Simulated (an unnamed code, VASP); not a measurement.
**Two plane-wave programs on SbAs**

```
CELL_PARAMETERS angstrom
3.83000 0.00000 0.00000
-1.91500 3.31688 0.00000
0.00000 0.00000 28.00000
ATOMIC_POSITIONS crystal
As 0.33333 0.66667 0.50582
Sb 0.66667 0.33333 0.49418
```

Alike in both runs: task single point; functional PBE; dispersion D3(BJ); k mesh 9 × 9 × 1; occupations gaussian, width 0.02 eV; no spin polarisation.

|  | VASP | unnamed code |
| --- | --- | --- |
| version | VASP 6.6.1 | unnamed code |
| potentials or method | VASP PAW PBE potentials, release 64 (As, Sb), cutoff 400 eV | scalar-relativistic, plane waves, PAW |
| valence electrons in the cell | 10 | 30 |

The unnamed code gave:

- gap on the k mesh at the Fermi level (eV): none
- rms of the force components (eV/Å): 1.921

Estimate VASP's values.

gap on the k mesh at the Fermi level (eV): none; rms of the force components (eV/Å): 1.931.

Atom by atom the forces differ by 0.010 eV/Å (rms over components). A gap of «none» marks a metal or a gap that the smearing closes. VASP's potentials hold 10 valence electrons a cell and the unnamed code's 30, so a difference there can come from the potentials and not from the codes.

Spin-orbit coupling is off throughout.

Cost of the runs:

|  | VASP | unnamed code |
| --- | --- | --- |
| wall time | not given | 7.9 s |
| run on | 1 core | 1 thread |
| processor | Intel Xeon 6975P-C (Granite Rapids) | Intel Xeon Platinum 8375C (Ice Lake) |
| launch command | `mpirun -np 1 vasp_std > vasp.out` | `dft run input.yaml --threads 1 --pin off --max-ram 3072MiB --backend cpu --events-out ev --progress --plain --runs-dir out` |

Each time is that of a single run on a shared host, so it is rough. A run may also have computed things that aren't shown. The unnamed code was a development build. These times show the scale of the cost.
